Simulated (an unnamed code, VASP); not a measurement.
# GaP in VASP and in the unnamed code

File INCAR:

```
PREC = Accurate
ENCUT = 450
EDIFF = 1E-7
ISMEAR = 0
SIGMA = 0.02
LREAL = F
LASPH = T
NELM = 120
ALGO = Normal
ISIF = 2
LWAVE = F
LCHARG = F
GGA = PS
IBRION = 2
NSW = 60
EDIFFG = -0.002
GGA_COMPAT = F
NELMIN = 4
```

The input KPOINTS:

```
Automatic mesh
0
Gamma
  8 8 8
```

POSCAR

```
GaP
1.0
   -0.0144209229      2.7066636952      2.7310958741
    2.7066636952     -0.0144209229      2.7310958741
    2.6922427723      2.6922427723      0.0000000000
Ga P
1 1
Direct
   -0.0007741667     -0.0007741667      0.0007741667
    0.2507741667      0.2507741667      0.2492258333
```

Input for the unnamed code:

```yaml
crystal:
  lattice:
    - [-0.0144209229, 2.7066636952, 2.7310958741]
    - [2.7066636952, -0.0144209229, 2.7310958741]
    - [2.6922427723, 2.6922427723, 0.0]
  atoms:
    - { symbol: Ga, position: [-0.0007741667, -0.0007741667, 0.0007741667] }
    - { symbol: P, position: [0.2507741667, 0.2507741667, 0.2492258333] }
basis:
  ecutwfc: 600.0
kpoints:
  mp_grid: { grid: [8, 8, 8] }
hamiltonian:
  xc: pbesol
  pseudopotentials: { kind: paw, paw: { folder: soft_1 } }
scf:
  occupations: { method: gaussian, width: 0.02 }
output:
  forces: true
  stress: true
  eigenvalues: true
  write_density: true
  write_potential: true
  elf: true
  volumetric_format: npy
relax:
  adjacent_minimum: "off"
  f_tol: 0.002
  max_steps: 40
```

Change from the starting cell: strained cell.

Alike in both runs: task relaxation of the atoms; functional PBEsol; k mesh 8 × 8 × 8; occupations gaussian, width 0.02 eV; no spin polarisation.

```csv
,VASP,unnamed code
version,VASP 6.6.1,unnamed code
potentials or method,"VASP PAW PBE potentials, release 64 (Ga_d, P), cutoff 450 eV","scalar-relativistic, plane waves, PAW"
valence electrons in the cell,18,18
```

```csv
,VASP,unnamed code,unnamed code less VASP
"gap on the k mesh at the Fermi level, each at its own relaxed structure (eV)",1.41,1.41,-0.004
```

VASP's potentials were made for PBE, not for PBEsol, and the unnamed code warns of the same on its side. The unnamed code's warnings: stress scf threshold loose.

Time and hardware:

|  | VASP | unnamed code |
| --- | --- | --- |
| wall time | not given | 3.4 s |
| run on | 1 core | 4 threads |
| processor | Intel Xeon 6975P-C | Intel Xeon Platinum 8488C (Sapphire Rapids) |
| launch command | `mpirun -np 1 vasp_std > vasp.out` | `dft run input.yaml --threads 4 --pin off --max-ram 10240MiB --backend cpu --events-out ev --progress --plain --runs-dir out` |

Each time is that of a single run on a host shared with other jobs, which can slow it. The unnamed code's time covers its whole relaxation, of 2 steps. The unnamed code was a development build. These times show the scale of the cost.
